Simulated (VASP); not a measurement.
# LaTlO2 (Pmmn) in VASP: a series of runs

LaTlO2 is run at these levels: PBEsol, r2SCAN+rVV10; tasks: single point.

Everything below comes from runs of VASP 6.6.1. Logs are shortened: lines on timing, memory, paths and dates and some standing lists are left out, and cuts for length are marked.

### 1 The cell of the first run

Symmetry: Pmmn, No. 59, orthorhombic system. Conventional cell: a = 3.814 Å, b = 4.167 Å, c = 10.597 Å, α = 90.00°, β = 90.00°, γ = 90.00°. Tl (site symmetry mm2) has 2 O at 2.47 Å within 3.3 Å. O (site symmetry mm2) has 2 La at 2.46 Å and 2 Tl at 2.47 Å and 1 O at 3.12 Å within 3.2 Å. O (site symmetry mm2) has 4 La at 2.29 to 2.47 Å and 4 O at 2.89 Å within 3.0 Å. Within 3.0 Å of La (site symmetry mm2) lie 6 O at 2.29 to 2.47 Å.

### 2 Single point, PBEsol

The input, INCAR:

```
PREC = Accurate ; ENCUT = 520
EDIFF = 1E-6 ; ISMEAR = -1
SIGMA = 0.03 ; LREAL = False
LASPH = True ; NELM = 60
ALGO = Normal ; ISIF = 2
LWAVE = False ; LCHARG = False
GGA = PS ; NBANDS = 46
```

The input, KPOINTS:

```
Automatic mesh
0
Gamma
  6 4 4
```

The input, POSCAR:

```
LaTlO2
1.0
    3.8135428412      0.0000000000      0.0000000000
    0.0000000000      4.1667672681      0.0000000000
    0.0000000000      0.0000000000     10.5974653425
Tl O La
2 4 2
Direct
    0.0000000000      0.0000000000      0.8910559064
    0.5000000000      0.5000000000      0.1089440936
    0.0000000000      0.5000000000      0.7655082662
    0.5000000000      0.0000000000      0.2344917338
    0.0000000000      0.5000000000      0.4710201319
    0.5000000000      0.0000000000      0.5289798681
    0.0000000000      0.0000000000      0.3811354312
    0.5000000000      0.5000000000      0.6188645688
```

Potentials or basis: VASP PAW PBE potentials, release 64 (Tl_d, O, La).

Command:

```
> cat potpaw_PBE.64/Tl_d/POTCAR potpaw_PBE.64/O/POTCAR potpaw_PBE.64/La/POTCAR > POTCAR
> mpirun -np 1 vasp_std > vasp.out
```

OUTCAR:

```text
PREC = Accurate
   ENCUT = 520
   EDIFF = 1E-6
   ISMEAR = -1
   LREAL = False
   LASPH = True
   NELM = 60
   ISIF = 2
   GGA = PS

 ion  position               nearest neighbor table
   1  0.000  0.000  0.891-   3 2.47   3 2.47   2 3.65   2 3.65   2 3.65   2 3.65
   2  0.500  0.500  0.109-   4 2.47   4 2.47   1 3.65   1 3.65   1 3.65   1 3.65
   3  0.000  0.500  0.766-   8 2.46   8 2.46   1 2.47   1 2.47
   4  0.500  0.000  0.234-   7 2.46   7 2.46   2 2.47   2 2.47
   5  0.000  0.500  0.471-   7 2.29   7 2.29   8 2.47   8 2.47
   6  0.500  0.000  0.529-   8 2.29   8 2.29   7 2.47   7 2.47
   7  0.000  0.000  0.381-   5 2.29   5 2.29   4 2.46   4 2.46   6 2.47   6 2.47
   8  0.500  0.500  0.619-   6 2.29   6 2.29   3 2.46   3 2.46   5 2.47   5 2.47

  LATTYP: Found a simple orthorhombic cell.
 ALAT       =     3.8135428412
 B/A-ratio  =     1.0926236945
 C/A-ratio  =     2.7789029215

  Lattice vectors:

 A1 = (   3.8135428412,   0.0000000000,   0.0000000000)
 A2 = (   0.0000000000,   4.1667672681,   0.0000000000)
 A3 = (   0.0000000000,   0.0000000000,  10.5974653425)

Analysis of symmetry for initial positions (statically):
=====================================================================
 Subroutine PRICEL returns:
 Original cell was already a primitive cell.

 Routine SETGRP: Setting up the symmetry group for a
 simple orthorhombic supercell.

 Subroutine GETGRP returns: Found  8 space group operations
 (whereof  4 operations were pure point group operations)
 out of a pool of  8 trial point group operations.

The static configuration has the point symmetry C_2v.
 The point group associated with its full space group is D_2h.

Analysis of symmetry for dynamics (positions and initial velocities):
=====================================================================
 Subroutine PRICEL returns:
 Original cell was already a primitive cell.

 Routine SETGRP: Setting up the symmetry group for a
 simple orthorhombic supercell.

 Subroutine GETGRP returns: Found  8 space group operations
 (whereof  4 operations were pure point group operations)
 out of a pool of  8 trial point group operations.

The dynamic configuration has the point symmetry C_2v.
 The point group associated with its full space group is D_2h.

 Subroutine INISYM returns: Found  8 space group operations
 (whereof  4 operations are pure point group operations),
 and found     1 'primitive' translations

----------------------------------------------------------------------------------------

                                     Primitive cell

  volume of cell :     168.3953

  direct lattice vectors                    reciprocal lattice vectors
     3.813542841  0.000000000  0.000000000     0.262223355  0.000000000  0.000000000
     0.000000000  4.166767268  0.000000000     0.000000000  0.239994205  0.000000000
     0.000000000  0.000000000 10.597465342     0.000000000  0.000000000  0.094362186

  length of vectors
     3.813542841  4.166767268 10.597465342     0.262223355  0.239994205  0.094362186

  position of ions in fractional coordinates (direct lattice)
     0.000000000  0.000000000  0.891055906
     0.500000000  0.500000000  0.108944094
     0.000000000  0.500000000  0.765508266
     0.500000000  0.000000000  0.234491734
     0.000000000  0.500000000  0.471020132
     0.500000000  0.000000000  0.528979868
     0.000000000  0.000000000  0.381135431
     0.500000000  0.500000000  0.618864569

  ion indices of the primitive-cell ions
   primitive index   ion index
                 1           1
                 2           2
                 3           3
                 4           4
                 5           5
                 6           6
                 7           7
                 8           8

----------------------------------------------------------------------------------------

 KPOINTS: Automatic mesh

Automatic generation of k-mesh.
 Grid dimensions read from file:
 generate k-points for:    6    4    4

 Generating k-lattice:

  Cartesian coordinates                     Fractional coordinates (reciprocal lattice)
     0.043703893  0.000000000  0.000000000     0.166666667  0.000000000  0.000000000
     0.000000000  0.059998551  0.000000000     0.000000000  0.250000000  0.000000000
     0.000000000  0.000000000  0.023590547     0.000000000  0.000000000  0.250000000

  Length of vectors
     0.043703893  0.059998551  0.023590547

  Shift w.r.t. Gamma in fractional coordinates (k-lattice)
     0.000000000  0.000000000  0.000000000

 Subroutine IBZKPT returns following result:
 ===========================================

 Found     36 irreducible k-points:

 Following reciprocal coordinates:
            Coordinates               Weight
  0.000000  0.000000  0.000000      1.000000
  0.166667  0.000000  0.000000      2.000000
  0.333333  0.000000  0.000000      2.000000
  0.500000  0.000000  0.000000      1.000000
  0.000000  0.250000  0.000000      2.000000
  0.166667  0.250000  0.000000      4.000000
[... 16 lines left out ...]
  0.333333  0.500000  0.250000      4.000000
  0.500000  0.500000  0.250000      2.000000
 [... further k-points ...]
   k-points           NKPTS =     36   k-points in BZ     NKDIM =     36   number of bands    NBANDS=     46
   number of dos      NEDOS =    301   number of ions     NIONS =      8
   total plane-waves  NPLWV =  71680
   dimension x,y,z NGX =    28 NGY =   32 NGZ =   80
   dimension x,y,z NGXF=    56 NGYF=   64 NGZF=  160
   ions per type =               2   4   2
   NGX,Y,Z   is equivalent  to a cutoff of  12.21, 12.77, 12.55 a.u.
   NGXF,Y,Z  is equivalent  to a cutoff of  24.41, 25.53, 25.10 a.u.
 SYSTEM =  unknown system
   PREC   = accura    normal or accurate (medium, high low for compatibility)
   ISTART =      0    job   : 0-new  1-cont  2-samecut
   ICHARG =      2    charge: 1-file 2-atom 10-const
   ISPIN  =      1    spin polarized calculation?
   LNONCOLLINEAR =      F non collinear calculations
   LSORBIT =      F    spin-orbit coupling
   LASPH  =      T    aspherical Exc in radial PAW
   ENCUT  =  520.0 eV  38.22 Ry    6.18 a.u.   7.09  7.75 19.70*2*pi/ulx,y,z
   NELM   =     60;   NELMIN=  2; NELMDL= -5     # of ELM steps
   EDIFF  = 0.1E-05   stopping-criterion for ELM
   LREAL  =      F    real-space projection
   EDIFFG = 0.1E-04   stopping-criterion for IOM
   NSW    =      0    number of steps for IOM
   IBRION =     -1    ionic relax: 0-MD 1-quasi-New 2-CG
   NFREE  =      0    steps in history (QN), initial steepest desc. (CG)
   ISIF   =      2    stress and relaxation
   ISYM   =      2    0-nonsym 1-usesym 2-fastsym
   POTIM  = 0.5000    time-step for ionic-motion
   TEBEG  =    0.0;   TEEND  =   0.0 temperature during run
   PSTRESS=    0.0 pullay stress
   NELECT =      72.0000    total number of electrons
   NUPDOWN=      -1.0000    fix difference up-down
   EMIN   =  10.00;   EMAX   =-10.00  energy-range for DOS
   EFERMI =   0.00;   METHOD = LEGACY
   ISMEAR =    -1;   SIGMA  =   0.03  broadening in eV -4-tet -1-fermi 0-gaus
   EFERMI_NEDOS =   21; number of points for ismear=-14 and -15
   IALGO  =     38    algorithm
   IMIX   =      4    mixing-type and parameters
     AMIX     =   0.40;   BMIX     =  1.00
     AMIX_MAG =   1.60;   BMIX_MAG =  1.00
  volume/ion in A,a.u.               =      21.05       142.05
  Fermi-wavevector in a.u.,A,eV,Ry     =   1.233320  2.330636 20.695519  1.521078
  Thomas-Fermi vector in A             =   2.368055
   LORBIT       =      0    0 simple, 1 ext, 2 COOP (PROOUT), +10 PAW based schemes
   GGA     = PS    functional components
   LHFCALC =     F    Hartree Fock is set to
   AEXX    =    0.0000 exact exchange contribution
   IVDW    =     0    specifies the selected vdW correction
   LEPSILON=     F    determine dielectric tensor
   LRPA    =     F    only Hartree local field effects (RPA)
 non-spin polarized calculation
  energy-cutoff  :      520.00
  volume of cell :      168.40
 maximum number of plane-waves:      4584
   NGX = 15   NGY = 15   NGZ = 39

 number of electron      71.9999999 magnetization

 Free energy of the ion-electron system (eV)
  ---------------------------------------------------
  ext. energy  EPLUGINS =         0.00000000
  ---------------------------------------------------
  free energy    TOTEN  =       -55.09351488 eV

  energy without entropy =      -55.09351261  energy(sigma->0) =      -55.09351375

 E-fermi :   4.6326     XC(G=0):  -9.7474

 val. band max:        4.2935678585   @ k =   0.3333   0.2500   0.0000
 cond. band min:       4.9534788623   @ k =   0.5000   0.5000   0.5000
 fundamental gap:      0.6599110038
 Fermi energy:         4.6326265604

 k-point     1 :       0.0000    0.0000    0.0000
  band No.  band energies     occupation
      1     -25.4488      2.00000
      2     -25.2270      2.00000
      3     -13.0415      2.00000
      4     -11.9856      2.00000
      5     -11.5639      2.00000
      6     -11.5185      2.00000
[... 38 lines left out ...]
     45       9.7188      0.00000
     46       9.8646      0.00000

 k-point     2 :       0.1667    0.0000    0.0000
  band No.  band energies     occupation
      1     -25.4130      2.00000
      2     -25.2195      2.00000
      3     -12.9183      2.00000
      4     -12.1912      2.00000
      5     -11.8059      2.00000
      6     -11.5915      2.00000
[... 38 lines left out ...]
     45       9.6001      0.00000
     46       9.6948      0.00000

 k-point     3 :       0.3333    0.0000    0.0000
  band No.  band energies     occupation
      1     -25.3290      2.00000
      2     -25.2156      2.00000
      3     -12.7235      2.00000
      4     -12.6172      2.00000
      5     -12.1360      2.00000
      6     -11.5915      2.00000
[... 1018 lines left out ...]
     45       9.7101      0.00000
     46       9.7103      0.00000

 k-point    24 :       0.5000    0.5000    0.2500
  band No.  band energies     occupation
      1     -25.1958      2.00000
      2     -25.1958      2.00000
      3     -13.3618      2.00000
      4     -13.3618      2.00000
      5     -12.0518      2.00000
      6     -12.0518      2.00000
[... 38 lines left out ...]
     45       9.6119      0.00000
     46       9.6155      0.00000

 [... further k-points ...]

------------------------ aborting loop because EDIFF is reached ----------------------------------------

  FORCE on cell =-STRESS in cart. coord.  units (eV):
  Direction    XX          YY          ZZ          XY          YZ          ZX
  --------------------------------------------------------------------------------------
  -------------------------------------------------------------------------------------
  Total       -0.1414725     -0.0831301     -0.0862643      0.0000000      0.0000000      0.0000000
  in kB       -1.3460236     -0.7909318     -0.8207516      0.0000000      0.0000000      0.0000000
  external PRESSURE =      -0.9859024 kB  Pullay stress =       0.0000000 kB

 VOLUME and BASIS-vectors are now :
 -----------------------------------------------------------------------------
  energy-cutoff  :      520.00
  volume of cell :      168.40
      direct lattice vectors                 reciprocal lattice vectors
     3.813542841  0.000000000  0.000000000     0.262223355  0.000000000  0.000000000
     0.000000000  4.166767268  0.000000000     0.000000000  0.239994205  0.000000000
     0.000000000  0.000000000 10.597465342     0.000000000  0.000000000  0.094362186

 POSITION                                       TOTAL-FORCE (eV/Angst)
 -----------------------------------------------------------------------------------
      0.00000      0.00000      9.44293         0.000000      0.000000      0.014812
      1.90677      2.08338      1.15453         0.000000      0.000000     -0.014812
      0.00000      2.08338      8.11245         0.000000      0.000000     -0.015190
      1.90677      0.00000      2.48502         0.000000      0.000000      0.015190
      0.00000      2.08338      4.99162         0.000000      0.000000     -0.004088
      1.90677      0.00000      5.60585         0.000000      0.000000      0.004088
      0.00000      0.00000      4.03907         0.000000      0.000000      0.007156
      1.90677      2.08338      6.55840         0.000000      0.000000     -0.007156
 -----------------------------------------------------------------------------------
    total drift:                                0.000000     -0.000000      0.000000

  FREE ENERGIE OF THE ION-ELECTRON SYSTEM (eV)
  ---------------------------------------------------
  free  energy   TOTEN  =       -55.0935148798 eV

  energy  without entropy=      -55.0935126124  energy(sigma->0) =      -55.09351375
```

It took 6.6 min on 1 thread of Intel Xeon Platinum 8559C (Emerald Rapids), shared host; peak memory 0.42 GiB.

What came out:

```
Free energy            : -55.0935 eV
Pressure               : -0.1 GPa
Largest force          : 0.015 eV/Å
Band gap on the k mesh : 0.66 eV (least direct gap 1.01 eV)
```

Forces on the atoms (eV/Å):
```
Tl   0.000  0.000  0.015
Tl   0.000  0.000 -0.015
O    0.000  0.000 -0.015
O    0.000  0.000  0.015
O    0.000  0.000 -0.004
O    0.000  0.000  0.004
La   0.000  0.000  0.007
La   0.000  0.000 -0.007
```

Caveat: the PAW data sets were made with another functional, which shifts forces and pressure a little; spin-orbit coupling is left out, which moves the levels of the heavy elements.

### 3 Single point, r2SCAN+rVV10

This run uses another cell than the first one, of 21.12 Å³/atom.

The input, POSCAR:

```
LaTlO2
1.0
    3.8252765570      0.0000000000      0.0000000000
    0.0000000000      4.2304711746      0.0000000000
    0.0000000000      0.0000000000     10.4418754949
Tl O La
2 4 2
Direct
    0.0000000000      0.0000000000      0.8931903638
    0.5000000000      0.5000000000      0.1068096362
    0.0000000000      0.5000000000      0.7697354677
    0.5000000000      0.0000000000      0.2302645323
    0.0000000000      0.5000000000      0.4670473557
    0.5000000000      0.0000000000      0.5329526443
    0.0000000000      0.0000000000      0.3793365303
    0.5000000000      0.5000000000      0.6206634697
```

The input, INCAR.step1:

```
  ALGO = Normal
  EDIFF = 1E-4
  ENCUT = 520
  GGA = PE
  ISMEAR = -1
  LASPH = True
  LCHARG = False
  LREAL = False
  LWAVE = True
  NBANDS = 46
  NELM = 100
  PREC = Accurate
  SIGMA = 0.03
```

The input, INCAR.step2:

```
  ALGO = Normal
  BPARAM = 11.95
  CPARAM = 0.0093
  EDIFF = 1E-6
  ENCUT = 520
  ISIF = 2
  ISMEAR = -1
  ISTART = 1
  IVDW_NL = 2
  LASPH = True
  LCHARG = True
  LELF = True
  LMIXTAU = True
  LREAL = False
  LUSE_VDW = True
  LVHAR = True
  LWAVE = False
  METAGGA = R2SCAN
  NBANDS = 46
  NELM = 100
  PREC = Accurate
  SIGMA = 0.03
```

The input, KPOINTS:

```
k-points
0
Gamma
  6 6 2
```

Potentials or basis: VASP PAW PBE potentials, release 64 (Tl_d, O, La).

Command:

```
> cat potpaw_PBE.64/Tl_d/POTCAR potpaw_PBE.64/O/POTCAR potpaw_PBE.64/La/POTCAR > POTCAR
> cp INCAR.step1 INCAR
> mpirun -np 1 vasp_std > vasp.out
> cp INCAR.step2 INCAR
> mpirun -np 1 vasp_std > vasp.out
```

Run time: 19 min. Hardware: 1 thread of Intel Xeon Platinum 8559C (Emerald Rapids), shared host; peak memory 0.71 GiB.

It converged, with:

| Quantity | Value |
| --- | --- |
| Free energy | -207.5948 eV |
| Pressure | 0.0 GPa |
| Largest force | 0.039 eV/Å |
| Band gap on the k mesh | 0.87 eV (least direct gap 1.14 eV) |

Forces on the atoms (eV/Å):
```
Tl   0.000  0.000  0.026
Tl   0.000  0.000 -0.026
O    0.000  0.000 -0.039
O    0.000  0.000  0.039
O    0.000  0.000 -0.008
O    0.000  0.000  0.008
La   0.000  0.000  0.021
La   0.000  0.000 -0.021
```

Stress tensor (GPa, compression positive):
```
-0.11  0.00  0.00
 0.00  0.06  0.00
 0.00  0.00 -0.03
```

Levels at points of the mesh, in eV from the valence-band top:
| k point | band 33 | band 34 | band 35 | band 36 | band 37 | band 38 | band 39 | band 40 |
| --- | --- | --- | --- | --- | --- | --- | --- | --- |
| (0.00, 0.00, 0.00) | -0.79 | -0.77 | -0.40 | -0.29 | 2.13 | 4.33 | 5.10 | 5.60 |
| (0.50, 0.00, 0.00) | -0.96 | -0.96 | -0.23 | -0.23 | 1.54 | 1.54 | 4.84 | 4.84 |
| (0.00, 0.50, 0.00) | -0.90 | -0.90 | -0.61 | -0.61 | 3.53 | 3.53 | 5.06 | 5.06 |
| (0.50, 0.50, 0.00) | -0.96 | -0.96 | -0.25 | -0.25 | 0.89 | 0.89 | 5.04 | 5.04 |
| (0.00, 0.00, 0.50) | -0.77 | -0.73 | -0.68 | -0.33 | 2.35 | 4.06 | 5.11 | 5.41 |
| (0.50, 0.00, 0.50) | -0.87 | -0.87 | -0.31 | -0.31 | 1.57 | 1.57 | 4.77 | 4.77 |
| (0.00, 0.50, 0.50) | -0.89 | -0.89 | -0.66 | -0.66 | 3.43 | 3.43 | 5.06 | 5.06 |
| (0.50, 0.50, 0.50) | -0.93 | -0.93 | -0.36 | -0.36 | 0.87 | 0.87 | 5.00 | 5.00 |

Caveat: the PAW data sets were made with another functional, which shifts forces and pressure a little; spin-orbit coupling is left out, which moves the levels of the heavy elements. A k mesh can miss the band edges.
